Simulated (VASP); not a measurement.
## MgO: single point with LDA

MgO, a slab with vacuum:

```
Mg O
1.0
     2.94202    0.00000    0.00000
     0.00000    2.94202    0.00000
     0.00000    0.00000   28.48194
Mg O
7 7
Cartesian
  1.4710 1.4710 8.0187
  0.0000 0.0000 10.0765
  1.4710 1.4710 12.1612
  0.0000 0.0000 14.2410
  1.4710 1.4710 16.3207
  0.0000 2.9420 18.4054
  1.4710 1.4710 20.4632
  0.0000 2.9420 7.9780
  1.4710 1.4710 10.0835
  0.0000 2.9420 12.1601
  1.4710 1.4710 14.2410
  0.0000 0.0000 16.3219
  1.4710 1.4710 18.3984
  0.0000 0.0000 20.5039
```

* Program: VASP 6.6.1
* Task: single point
* Functional: LDA
* Potentials or basis: VASP PAW LDA potentials, release 64 (Mg, O)
* Cutoff: 520 eV
* k mesh: 8 × 8 × 1
* Occupations: gaussian, width 0.05 eV
* Spin: no spin polarisation
* Dipole correction: yes
* Further INCAR settings: ALGO = Normal; EDIFF = 1e-06; NBANDS = 41

```json
{
 "Largest force": "0.050 eV/Å",
 "Band gap on the k mesh": "3.82 eV"
}
```

Forces on the atoms (eV/Å):
```
Mg   0.000  0.000  0.050
Mg   0.000  0.000  0.014
Mg   0.000  0.000  0.000
Mg   0.000  0.000  0.000
Mg   0.000  0.000  0.000
Mg   0.000  0.000 -0.014
Mg   0.000  0.000 -0.050
O    0.000  0.000  0.022
O    0.000  0.000  0.005
O    0.000  0.000  0.000
O    0.000  0.000  0.000
O    0.000  0.000  0.000
O    0.000  0.000 -0.005
O    0.000  0.000 -0.022
```

Levels at points of the mesh, in eV from the valence-band top:
```csv
k point,band 25,band 26,band 27,band 28,band 29,band 30,band 31,band 32
"(0.00, 0.00, 0.00)",-0.09,-0.09,0.00,0.00,3.82,3.87,5.42,5.79
"(0.50, 0.00, 0.00)",-0.68,-0.63,-0.32,-0.32,6.85,6.85,7.92,8.02
"(0.50, 0.50, 0.00)",-1.53,-1.50,-0.64,-0.63,8.60,8.61,9.15,9.15
```

It took 4.4 min on 1 thread of Intel(R) Xeon(R) Platinum 8375C CPU @ 2.90GHz (Ice Lake), on a shared host, peak memory 0.33 GiB.
